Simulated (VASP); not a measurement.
Write the native input for VASP 6.6.1 that does the following.

| Property | Result |
| --- | --- |
| Task | single point |
| Functional | PBE |
| Potentials or basis | VASP PAW PBE potentials, release 64 (Nb_sv, N) |
| Cutoff | 520 eV |
| k mesh | 13 × 13 × 1 |
| Occupations | fermi-dirac, width 0.1 eV |
| Spin | no spin polarisation |
| Dipole correction | yes |
| Further INCAR settings | ALGO = Normal; EDIFF = 1e-06; NBANDS = 46; NELMDL = -8 |

The structure of NbN lies in POSCAR:

```
NbN
1.0
    3.1267856450      0.0000000000      0.0000000000
    0.0000000000      3.1267856450      0.0000000000
    0.0000000000      0.0000000000     22.6329000000
Nb N
4 4
Direct
    0.0000000000      0.0000000000      0.3592985092
    0.5000000000      0.5000000000      0.4458568795
    0.0000000000      0.0000000000      0.5541431203
    0.5000000000      0.5000000000      0.6407014905
    0.5000000000      0.5000000000      0.3449984527
    0.0000000000      0.0000000000      0.4530674125
    0.5000000000      0.5000000000      0.5469325874
    0.0000000000      0.0000000000      0.6550015467
```

These files were run (other wordings do the same):

INCAR

```
SYSTEM = NbN
ALGO = Normal ; DIPOL = 0.5 0.5 0.500
EDIFF = 1E-6 ; ENCUT = 520
GGA = PE ; GGA_COMPAT = .FALSE.
IDIPOL = 3 ; ISIF = 2
ISMEAR = -1 ; LASPH = .TRUE.
LCHARG = .TRUE. ; LDIPOL = .TRUE.
LELF = .TRUE. ; LREAL = .FALSE.
LVACPOTAV = .TRUE. ; LVHAR = .TRUE.
LWAVE = .FALSE. ; NBANDS = 46
NELM = 120 ; NELMDL = -8
PREC = Accurate ; SIGMA = 0.1
```

KPOINTS

```
k-points
0
G
  13 13 1
  0 0 0
```

Potentials or basis: VASP PAW PBE potentials, release 64 (Nb_sv, N).

Command:

```sh
$ cat potpaw_PBE.64/Nb_sv/POTCAR potpaw_PBE.64/N/POTCAR > POTCAR
$ mpirun -np 1 vasp_std > vasp.out
```

It gave:

```yaml
Largest_force: 0.011 eV/Å
Band_gap_on_the_k_mesh: zero (bands 36 and 37 overlap by 2.30 eV)
```

Wall time 11 min on 1 thread of Oxide Virtual Turin-like Processor (shared host), peak memory 0.39 GiB.
